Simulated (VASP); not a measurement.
Input of a VASP 6.6.1 run:

INCAR

```
PREC = Accurate ; ENCUT = 600
EDIFF = 1E-6 ; ISMEAR = 0
SIGMA = 0.1 ; LREAL = F
LASPH = T ; NELM = 120
ALGO = Normal ; ISIF = 2
LWAVE = F ; LCHARG = F
GGA = PE ; NBANDS = 18
GGA_COMPAT = F
```

Contents of KPOINTS:

```
regular mesh
0
Gamma
  6 6 6
```

File POSCAR:

```
TaSiF
1.0
    4.3186192196      0.0000000000      0.0000000000
   -2.1593096098      3.7400339535      0.0000000000
    0.0000000000      0.0000000000      2.6194131483
Ta Si F
1 1 1
Direct
    0.6666666667      0.3333333333      0.0000000000
    0.3333333333      0.6666666667      0.5000000000
    0.0000000000      0.0000000000      0.5000000000
```

Potentials or basis: VASP PAW PBE potentials, release 64 (Ta_pv, Si, F).

Command:

```sh
$ cat potpaw_PBE.64/Ta_pv/POTCAR potpaw_PBE.64/Si/POTCAR potpaw_PBE.64/F/POTCAR > POTCAR
$ mpirun -np 1 vasp_std > vasp.out
```

(1) What does it give for the pressure?

(2) Estimate the band gap on the k mesh.

Results:

(1) -0.1 GPa.

(2) zero (bands 11 and 12 overlap by 0.70 eV).

Caveat: the k points lie up to 0.40 Å⁻¹ apart, too coarse for converged energies and pressures of a metal; spin-orbit coupling is left out, which moves the levels of the heavy elements.

The PBE single point behind this (3 atoms in its input) needed 21 s of wall time on one MPI rank of Intel Xeon 8481C. The host was shared with other jobs, which can slow a run.
